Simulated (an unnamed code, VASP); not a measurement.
One calculation of As2Pt, two programs

```
As Pt
1.0
     6.00938    0.00000    0.00000
     0.00000    6.00938    0.00000
     0.00000    0.00000    6.00938
As Pt
8 4
Direct
  0.38405 0.38405 0.38405
  0.11595 0.61595 0.88405
  0.88405 0.11595 0.61595
  0.61595 0.88405 0.11595
  0.61595 0.61595 0.61595
  0.88405 0.38405 0.11595
  0.11595 0.88405 0.38405
  0.38405 0.11595 0.88405
  0.00000 0.00000 0.00000
  0.50000 0.00000 0.50000
  0.50000 0.50000 0.00000
  0.00000 0.50000 0.50000
```

Alike in both runs: task single point; functional PBE; k mesh 4 × 4 × 4; no spin polarisation.

|  | VASP | unnamed code |
| --- | --- | --- |
| version | VASP 6.6.1 | unnamed code |
| potentials or method | VASP PAW PBE potentials, release 64 (As, Pt) | plane waves, PAW |
| plane-wave cutoff (eV) | 500 | 420 |
| occupations | gaussian, width 0.01 eV | fixed |
| valence electrons in the cell | 80 | 192 |

VASP gave:

```
gap on the k mesh at the Fermi level (eV) : 0.44
pressure (GPa)                            : 3.6
rms of the force components (eV/Å)        : 0.087
```

**Question.** Which values does the unnamed code return?

**Answer.** gap on the k mesh at the Fermi level (eV): 0.45; pressure (GPa): 3.6; rms of the force components (eV/Å): 0.069.

Atom by atom the forces differ by 0.019 eV/Å (rms over components). VASP's potentials hold 80 valence electrons a cell and the unnamed code's 192, so a difference there can come from the potentials and not from the codes.

Spin-orbit coupling is off throughout.

Cost of the runs:

- unnamed code: 9 s of wall time on 2 threads of an Arm Neoverse V2, started by `dft run input.yaml --threads 2 --pin off --max-ram 3686MiB --backend cpu --events-out ev --progress --plain --runs-dir out`.

Each run was timed once on a shared host, so it is rough. A time includes anything else that the run computed. The unnamed code was a development build.
